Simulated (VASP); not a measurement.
# InGa3N4 (Pmm2) in VASP: notebook

Runs on InGa3N4. Level: r2SCAN. Tasks: single point.

Program: VASP 6.6.1. These are calculated values, not measurements. Logs are shortened: lines on timing, memory, paths and dates and some standing lists are left out, and cuts for length are marked.

## (1) The cell of the first run

Symmetry: Pmm2, No. 25, orthorhombic system. Conventional cell: a = 3.190 Å, b = 6.420 Å, c = 4.528 Å, α = 90.00°, β = 90.00°, γ = 90.00°. Ga (site symmetry m) has 4 N at 1.91 to 1.94 Å within 2.5 Å. Within 2.5 Å of Ga (site symmetry mm2) lie 4 N at 1.90 to 1.94 Å. Within 2.5 Å of N (site symmetry m) lie 3 Ga at 1.90 to 1.92 Å and 1 In at 2.09 Å. N (site symmetry mm2) has 4 Ga at 1.94 Å within 2.6 Å. Within 2.5 Å of N (site symmetry mm2) lie 2 Ga at 1.91 Å and 2 In at 2.08 Å. In (site symmetry mm2) has 4 N at 2.08 to 2.09 Å within 2.8 Å.

## (2) Single point, r2SCAN (11.59 Å³/atom)

File POSCAR:

```
InGa3N4
1.0
    3.1896426943      0.0000000000      0.0000000000
    0.0000000000      6.4195795828      0.0000000000
    0.0000000000      0.0000000000      4.5279173614
Ga N In
3 4 1
Direct
    0.0000000000      0.7598914824     -0.0003058212
    0.5000000000      0.0000000000      0.4971145819
    0.0000000000      0.2401085176     -0.0003058212
    0.5000000000      0.7684737589      0.2356123683
    0.0000000000      0.0000000000      0.7396601746
    0.5000000000      0.2315262411      0.2356123683
    0.0000000000      0.5000000000      0.7940316134
    0.5000000000      0.5000000000      0.4985805360
```

File INCAR.step1:

```
SYSTEM = InGa3N4
ALGO = Normal
EDIFF = 1E-5
ENCUT = 660
GGA = PE
GGA_COMPAT = .FALSE.
ISMEAR = 0
LASPH = .TRUE.
LCHARG = .FALSE.
LREAL = .FALSE.
LWAVE = .TRUE.
NBANDS = 46
NELM = 120
PREC = Accurate
SIGMA = 0.01
```

File INCAR.step2:

```
SYSTEM = InGa3N4
ALGO = Normal
EDIFF = 1E-6
ENCUT = 660
GGA_COMPAT = .FALSE.
ISIF = 2
ISMEAR = 0
ISTART = 1
LASPH = .TRUE.
LCHARG = .FALSE.
LMIXTAU = .TRUE.
LREAL = .FALSE.
LWAVE = .FALSE.
METAGGA = R2SCAN
NBANDS = 46
NELM = 120
PREC = Accurate
SIGMA = 0.01
```

File KPOINTS:

```
k-points
0
G
  6 4 4
  0 0 0
```

Potentials or basis: VASP PAW PBE potentials, release 64 (Ga_d, N, In_d).

Started as:

```bash
$ cat potpaw_PBE.64/Ga_d/POTCAR potpaw_PBE.64/N/POTCAR potpaw_PBE.64/In_d/POTCAR > POTCAR
$ cp INCAR.step1 INCAR
$ mpirun -np 1 vasp_std > vasp.out
$ cp INCAR.step2 INCAR
$ mpirun -np 1 vasp_std > vasp.out
```

OUTCAR:

```text
SYSTEM = InGa3N4
   EDIFF = 1E-6
   ENCUT = 660
   ISIF = 2
   ISMEAR = 0
   ISTART = 1
   LASPH = .TRUE.
   LREAL = .FALSE.
   METAGGA = R2SCAN
   NELM = 120
   PREC = Accurate

 ion  position               nearest neighbor table
   1  0.000  0.760  1.000-   7 1.91   4 1.92   4 1.92   5 1.94   8 3.23   8 3.23   8 3.24   8 3.24

   2  0.500  0.000  0.497-   4 1.90   6 1.90   5 1.94   5 1.94   8 3.21   8 3.21
   3  0.000  0.240  1.000-   7 1.91   6 1.92   6 1.92   5 1.94   8 3.23   8 3.23   8 3.24   8 3.24

   4  0.500  0.768  0.236-   2 1.90   1 1.92   1 1.92   8 2.09
   5  0.000  0.000  0.740-   2 1.94   2 1.94   3 1.94   1 1.94
   6  0.500  0.232  0.236-   2 1.90   3 1.92   3 1.92   8 2.09
   7  0.000  0.500  0.794-   1 1.91   3 1.91   8 2.08   8 2.08
   8  0.500  0.500  0.499-   7 2.08   7 2.08   4 2.09   6 2.09   2 3.21   2 3.21   3 3.23   1 3.23
                             3 3.23   1 3.23   3 3.24   3 3.24   1 3.24   1 3.24

  LATTYP: Found a simple orthorhombic cell.
 ALAT       =     3.1896426943
 B/A-ratio  =     1.4195688343
 C/A-ratio  =     2.0126328238

  Lattice vectors:

 A1 = (  -3.1896426943,   0.0000000000,   0.0000000000)
 A2 = (   0.0000000000,   0.0000000000,   4.5279173614)
 A3 = (   0.0000000000,   6.4195795828,   0.0000000000)

Analysis of symmetry for initial positions (statically):
=====================================================================
 Subroutine PRICEL returns:
 Original cell was already a primitive cell.

 Routine SETGRP: Setting up the symmetry group for a
 simple orthorhombic supercell.

 Subroutine GETGRP returns: Found  4 space group operations
 (whereof  4 operations were pure point group operations)
 out of a pool of  8 trial point group operations.

The static configuration has the point symmetry C_2v.

Analysis of symmetry for dynamics (positions and initial velocities):
=====================================================================
 Subroutine PRICEL returns:
 Original cell was already a primitive cell.

 Routine SETGRP: Setting up the symmetry group for a
 simple orthorhombic supercell.

 Subroutine GETGRP returns: Found  4 space group operations
 (whereof  4 operations were pure point group operations)
 out of a pool of  8 trial point group operations.

The dynamic configuration has the point symmetry C_2v.

 Subroutine INISYM returns: Found  4 space group operations
 (whereof  4 operations are pure point group operations),
 and found     1 'primitive' translations

----------------------------------------------------------------------------------------

                                     Primitive cell

  volume of cell :      92.7144

  direct lattice vectors                    reciprocal lattice vectors
     3.189642694  0.000000000  0.000000000     0.313514740  0.000000000  0.000000000
     0.000000000  6.419579583  0.000000000     0.000000000  0.155773441  0.000000000
     0.000000000  0.000000000  4.527917361     0.000000000  0.000000000  0.220852087

  length of vectors
     3.189642694  6.419579583  4.527917361     0.313514740  0.155773441  0.220852087

  position of ions in fractional coordinates (direct lattice)
     0.000000000  0.759891482  0.999694179
     0.500000000  0.000000000  0.497114582
     0.000000000  0.240108518  0.999694179
     0.500000000  0.768473759  0.235612368
     0.000000000  0.000000000  0.739660175
     0.500000000  0.231526241  0.235612368
     0.000000000  0.500000000  0.794031613
     0.500000000  0.500000000  0.498580536

  ion indices of the primitive-cell ions
   primitive index   ion index
                 1           1
                 2           2
                 3           3
                 4           4
                 5           5
                 6           6
                 7           7
                 8           8

----------------------------------------------------------------------------------------

 KPOINTS: k-points

Automatic generation of k-mesh.
 Grid dimensions read from file:
 generate k-points for:    6    4    4

 Generating k-lattice:

[... 43 lines left out ...]
   AEXX    =    0.0000 exact exchange contribution
   IVDW    =     0    specifies the selected vdW correction
   LEPSILON=     F    determine dielectric tensor
   LRPA    =     F    only Hartree local field effects (RPA)
 non-spin polarized calculation
 Gauss-broadening in eV      SIGMA  =   0.01
  energy-cutoff  :      660.00
  volume of cell :       92.71
 maximum number of plane-waves:      3602
 NGX is ok and might be reduce to    28
   NGX = 13   NGY = 27   NGZ = 19

 number of electron      72.0000031 magnetization

 Free energy of the ion-electron system (eV)
  ---------------------------------------------------
  ext. energy  EPLUGINS =         0.00000000
  ---------------------------------------------------
  free energy    TOTEN  =       -97.06200578 eV

  energy without entropy =      -97.06200578  energy(sigma->0) =      -97.06200578

 E-fermi :   6.4373     XC(G=0): -12.7024

 val. band max:        6.3655191340   @ k =   0.0000   0.0000   0.0000
 cond. band min:       7.9555317758   @ k =   0.0000   0.0000   0.0000
 fundamental gap:      1.5900126417
 Fermi energy:         6.4373382558

 k-point     1 :       0.0000    0.0000    0.0000
  band No.  band energies     occupation
      1     -10.6982      2.00000
      2      -9.8491      2.00000
      3      -9.7571      2.00000
      4      -9.5631      2.00000
      5      -7.7012      2.00000
      6      -7.6782      2.00000
[... 38 lines left out ...]
     45      16.7811      0.00000
     46      17.4473      0.00000

 k-point     2 :       0.1667    0.0000    0.0000
  band No.  band energies     occupation
      1     -10.5084      2.00000
      2      -9.7881      2.00000
      3      -9.7392      2.00000
      4      -9.5488      2.00000
      5      -7.6505      2.00000
      6      -7.6476      2.00000
[... 38 lines left out ...]
     45      16.3082      0.00000
     46      16.9375      0.00000

 k-point     3 :       0.3333    0.0000    0.0000
  band No.  band energies     occupation
      1     -10.1012      2.00000
      2      -9.7438      2.00000
      3      -9.6803      2.00000
      4      -9.5388      2.00000
      5      -7.5798      2.00000
      6      -7.5763      2.00000
[... 1018 lines left out ...]
     45      16.0487      0.00000
     46      16.6839      0.00000

 k-point    24 :       0.5000    0.5000    0.2500
  band No.  band energies     occupation
      1      -9.8332      2.00000
      2      -9.7627      2.00000
      3      -9.6244      2.00000
      4      -9.5951      2.00000
      5      -7.5746      2.00000
      6      -7.5202      2.00000
[... 38 lines left out ...]
     45      16.5822      0.00000
     46      16.8790      0.00000

 [... further k-points ...]
[... 5 lines left out ...]
  --------------------------------------------------------------------------------------
  -------------------------------------------------------------------------------------
  Total        8.0076192      8.1504257      8.1077355      0.0000000      0.0000000      0.0000000
  in kB      138.3779454    140.8457539    140.1080349      0.0000000      0.0000000      0.0000000
  external PRESSURE =     139.7772448 kB  Pullay stress =       0.0000000 kB

 VOLUME and BASIS-vectors are now :
 -----------------------------------------------------------------------------
  energy-cutoff  :      660.00
  volume of cell :       92.71
      direct lattice vectors                 reciprocal lattice vectors
     3.189642694  0.000000000  0.000000000     0.313514740  0.000000000  0.000000000
     0.000000000  6.419579583  0.000000000     0.000000000  0.155773441  0.000000000
     0.000000000  0.000000000  4.527917361     0.000000000  0.000000000  0.220852087

 POSITION                                       TOTAL-FORCE (eV/Angst)
 -----------------------------------------------------------------------------------
      0.00000      4.87818      4.52653        -0.000000      0.047299     -0.024863
      1.59482      0.00000      2.25089         0.000000      0.000000      0.155181
      0.00000      1.54140      4.52653        -0.000000     -0.047299     -0.024863
      1.59482      4.93328      1.06683         0.000000     -0.024915     -0.037505
      0.00000      0.00000      3.34912         0.000000      0.000000     -0.044559
      1.59482      1.48630      1.06683         0.000000      0.024915     -0.037505
      0.00000      3.20979      3.59531         0.000000      0.000000      0.148251
      1.59482      3.20979      2.25753         0.000000      0.000000     -0.134137
 -----------------------------------------------------------------------------------
    total drift:                                0.000000      0.000000      0.004798

  FREE ENERGIE OF THE ION-ELECTRON SYSTEM (eV)
  ---------------------------------------------------
  free  energy   TOTEN  =       -97.0620057771 eV

  energy  without entropy=      -97.0620057771  energy(sigma->0) =      -97.06200578
```

It took 18 min on 1 thread of Oxide Virtual Turin-like, shared host; peak memory 0.34 GiB.

What came out:

```yaml
Free_energy: -97.0620 eV
Pressure: 14.0 GPa
Largest_force: 0.155 eV/Å
Band_gap_on_the_k_mesh: 1.59 eV
```

Forces on the atoms (eV/Å):
```
Ga   0.000  0.047 -0.025
Ga   0.000  0.000  0.155
Ga   0.000 -0.047 -0.025
N    0.000 -0.025 -0.038
N    0.000  0.000 -0.045
N    0.000  0.025 -0.038
N    0.000  0.000  0.148
In   0.000  0.000 -0.134
```

Levels at points of the mesh, in eV from the valence-band top:
```
           k point  band 33  band 34  band 35  band 36  band 37  band 38  band 39  band 40
(0.00, 0.00, 0.00)    -1.00    -0.20    -0.08     0.00     1.59     3.58     6.37     6.76
(0.50, 0.00, 0.00)    -2.77    -2.70    -1.50    -0.94     3.45     3.61     6.40     6.69
(0.00, 0.50, 0.00)    -1.31    -1.07    -0.52    -0.05     3.65     4.04     4.98     5.62
(0.50, 0.50, 0.00)    -2.85    -2.72    -2.54    -2.09     4.60     5.03     5.50     5.57
(0.00, 0.00, 0.50)    -1.40    -1.12    -1.07    -0.58     4.10     4.73     4.85     5.52
(0.50, 0.00, 0.50)    -1.44    -1.15    -1.11    -0.86     4.66     5.03     6.49     6.50
(0.00, 0.50, 0.50)    -1.61    -1.33    -1.12    -0.65     4.65     5.14     5.64     5.70
(0.50, 0.50, 0.50)    -2.00    -1.96    -1.95    -1.84     6.26     6.44     6.96     7.15
```

Caveat: the cell stands under pressure; the PAW data sets were made with another functional, which shifts forces and pressure a little; spin-orbit coupling is left out, which moves the levels of the heavy elements.

## (3) Single point, r2SCAN (11.96 Å³/atom)

This run uses another cell than the first one, of 11.96 Å³/atom.

POSCAR, as its differences from that of step 2:

```diff
@@ -2,5 +2,5 @@
 1.0
-    3.1896426943      0.0000000000      0.0000000000
-    0.0000000000      6.4195795828      0.0000000000
-    0.0000000000      0.0000000000      4.5279173614
+    3.2232203480      0.0000000000      0.0000000000
+    0.0000000000      6.4871590710      0.0000000000
+    0.0000000000      0.0000000000      4.5755831523
 Ga N In
```

File INCAR.step1:

```
PREC = Accurate
ENCUT = 660
ISMEAR = 0
SIGMA = 0.01
LREAL = False
LASPH = True
NELM = 120
NBANDS = 46
GGA = PE
ALGO = Normal
EDIFF = 1E-5
LWAVE = True
LCHARG = False
GGA_COMPAT = False
```

File INCAR.step2:

```
PREC = Accurate
ENCUT = 660
EDIFF = 1E-6
ISMEAR = 0
SIGMA = 0.01
LREAL = False
LASPH = True
NELM = 120
ALGO = Normal
ISIF = 2
LWAVE = False
LCHARG = True
METAGGA = R2SCAN
LMIXTAU = True
LELF = True
LVHAR = True
NBANDS = 46
ISTART = 1
GGA_COMPAT = False
```

File KPOINTS:

```
Automatic mesh
0
Gamma
  6 4 4
```

Potentials or basis: VASP PAW PBE potentials, release 64 (Ga_d, N, In_d).

Started as:

```bash
$ cat potpaw_PBE.64/Ga_d/POTCAR potpaw_PBE.64/N/POTCAR potpaw_PBE.64/In_d/POTCAR > POTCAR
$ cp INCAR.step1 INCAR
$ mpirun -np 1 vasp_std > vasp.out
$ cp INCAR.step2 INCAR
$ mpirun -np 1 vasp_std > vasp.out
```

Wall time 21 min (1 thread of Oxide Virtual Turin-like, shared host); peak memory 0.34 GiB.

Results (log left out):

```yaml
Free_energy: -97.2539 eV
Pressure: 6.8 GPa
Largest_force: 0.088 eV/Å
Band_gap_on_the_k_mesh: 1.42 eV
```

Forces in eV/Å, atoms in the order of the input:
```
Ga   0.000  0.016 -0.012
Ga   0.000  0.000  0.088
Ga   0.000 -0.016 -0.012
N    0.000 -0.024 -0.014
N    0.000  0.000 -0.024
N    0.000  0.024 -0.014
N    0.000  0.000  0.057
In   0.000  0.000 -0.067
```

Stress tensor (GPa, compression positive):
```
6.78 0.00 0.00
0.00 6.90 0.00
0.00 0.00 6.86
```

Levels at points of the mesh, in eV from the valence-band top:
```tsv
k point	band 33	band 34	band 35	band 36	band 37	band 38	band 39	band 40
(0.00, 0.00, 0.00)	-0.96	-0.20	-0.08	0.00	1.42	3.55	6.19	6.54
(0.50, 0.00, 0.00)	-2.66	-2.60	-1.45	-0.90	3.43	3.59	6.19	6.46
(0.00, 0.50, 0.00)	-1.27	-1.03	-0.51	-0.04	3.52	3.87	4.92	5.55
(0.50, 0.50, 0.00)	-2.74	-2.62	-2.45	-2.01	4.54	4.97	5.42	5.50
(0.00, 0.00, 0.50)	-1.35	-1.08	-1.03	-0.55	4.00	4.60	4.66	5.31
(0.50, 0.00, 0.50)	-1.39	-1.11	-1.07	-0.83	4.48	4.83	6.41	6.42
(0.00, 0.50, 0.50)	-1.55	-1.29	-1.09	-0.61	4.51	4.98	5.44	5.48
(0.50, 0.50, 0.50)	-1.92	-1.90	-1.87	-1.77	6.09	6.27	6.76	7.04
```

Caveat: the cell stands under pressure; the PAW data sets were made with another functional, which shifts forces and pressure a little; spin-orbit coupling is left out, which moves the levels of the heavy elements.

## (4) Single point, r2SCAN

This run uses another cell than the first one, of 12.33 Å³/atom.

POSCAR, as its differences from that of step 3:

```diff
@@ -2,5 +2,5 @@
 1.0
-    3.2232203480      0.0000000000      0.0000000000
-    0.0000000000      6.4871590710      0.0000000000
-    0.0000000000      0.0000000000      4.5755831523
+    3.2561126234      0.0000000000      0.0000000000
+    0.0000000000      6.5533591440      0.0000000000
+    0.0000000000      0.0000000000      4.6222760012
 Ga N In
```

File INCAR.step1:

```
ALGO     = Normal         # electronic algorithm
EDIFF    = 1E-5           # SCF threshold, eV
ENCUT    = 660            # plane-wave cutoff, eV
GGA      = PE             # functional
GGA_COMPAT= F            
ISMEAR   = 0              # smearing method
LASPH    = T              # aspherical terms in the spheres
LCHARG   = F              # write CHGCAR
LREAL    = F              # projectors in reciprocal space
LWAVE    = T              # write WAVECAR
NBANDS   = 46             # bands
NELM     = 120            # most SCF steps
PREC     = Accurate       # precision mode
SIGMA    = 0.01           # smearing width, eV
```

File INCAR.step2:

```
ALGO     = Normal         # electronic algorithm
EDIFF    = 1E-6           # SCF threshold, eV
ENCUT    = 660            # plane-wave cutoff, eV
GGA_COMPAT= F            
ISIF     = 2              # what is computed and relaxed
ISMEAR   = 0              # smearing method
ISTART   = 1            
LASPH    = T              # aspherical terms in the spheres
LCHARG   = F              # write CHGCAR
LMIXTAU  = T            
LREAL    = F              # projectors in reciprocal space
LWAVE    = F              # write WAVECAR
METAGGA  = R2SCAN         # meta-GGA
NBANDS   = 46             # bands
NELM     = 120            # most SCF steps
PREC     = Accurate       # precision mode
SIGMA    = 0.01           # smearing width, eV
```

File KPOINTS:

```
k-points
0
Gamma
  6 4 4
```

Started as:

```bash
$ cat potpaw_PBE.64/Ga_d/POTCAR potpaw_PBE.64/N/POTCAR potpaw_PBE.64/In_d/POTCAR > POTCAR
$ cp INCAR.step1 INCAR
$ mpirun -np 1 vasp_std > vasp.out
$ cp INCAR.step2 INCAR
$ mpirun -np 1 vasp_std > vasp.out
```

Run time: 21 min. Hardware: 1 thread of Oxide Virtual Turin-like, shared host; peak memory 0.36 GiB.

The run converged. Its results:

* Free energy: -97.3257 eV
* Pressure: 0.9 GPa
* Largest force: 0.026 eV/Å
* Band gap on the k mesh: 1.26 eV

Forces in eV/Å, atoms in the order of the input:
```
Ga   0.000  0.019 -0.003
Ga   0.000  0.000  0.026
Ga   0.000 -0.019 -0.003
N    0.000 -0.022  0.006
N    0.000  0.000 -0.007
N    0.000  0.022  0.006
N    0.000  0.000 -0.019
In   0.000  0.000 -0.007
```

Levels at points of the mesh, in eV from the valence-band top:
| k point | band 33 | band 34 | band 35 | band 36 | band 37 | band 38 | band 39 | band 40 |
| --- | --- | --- | --- | --- | --- | --- | --- | --- |
| (0.00, 0.00, 0.00) | -0.93 | -0.20 | -0.08 | 0.00 | 1.26 | 3.52 | 6.01 | 6.32 |
| (0.50, 0.00, 0.00) | -2.56 | -2.50 | -1.40 | -0.87 | 3.41 | 3.57 | 5.98 | 6.23 |
| (0.00, 0.50, 0.00) | -1.23 | -1.00 | -0.49 | -0.04 | 3.39 | 3.70 | 4.86 | 5.49 |
| (0.50, 0.50, 0.00) | -2.64 | -2.52 | -2.36 | -1.93 | 4.48 | 4.91 | 5.34 | 5.44 |
| (0.00, 0.00, 0.50) | -1.30 | -1.04 | -1.00 | -0.52 | 3.90 | 4.47 | 4.47 | 5.11 |
| (0.50, 0.00, 0.50) | -1.34 | -1.07 | -1.04 | -0.80 | 4.30 | 4.63 | 6.33 | 6.35 |
| (0.00, 0.50, 0.50) | -1.50 | -1.26 | -1.06 | -0.58 | 4.38 | 4.82 | 5.25 | 5.27 |
| (0.50, 0.50, 0.50) | -1.86 | -1.83 | -1.80 | -1.71 | 5.91 | 6.11 | 6.55 | 6.88 |

Caveat: the PAW data sets were made with another functional, which shifts forces and pressure a little; spin-orbit coupling is left out, which moves the levels of the heavy elements.

## (5) Summary

| cell | gap on the mesh (eV) | pressure (GPa) | largest force (eV/Å) |
| --- | --- | --- | --- |
| a = 3.190, b = 6.420, c = 4.528 Å, 8 atoms | 1.59 | 14.0 | 0.16 |
| a = 3.223, b = 6.487, c = 4.576 Å, 8 atoms | 1.42 | 6.8 | 0.09 |
| a = 3.256, b = 6.553, c = 4.622 Å, 8 atoms | 1.26 | 0.9 | 0.03 |

Alike in all rows: task single point; level r2SCAN; potentials or basis VASP PAW PBE potentials, release 64 (Ga_d, N, In_d); no spin polarisation; k mesh 6 × 4 × 4; cutoff (eV) 660; smearing gaussian 0.01 eV.

Caveats: the PAW data sets were made with another functional, which shifts forces and pressure a little; spin-orbit coupling is left out, which moves the levels of the heavy elements; the cell stands under pressure (at least some runs).

Total energies depend on the potentials used, so only differences within one code and one set of settings carry meaning.
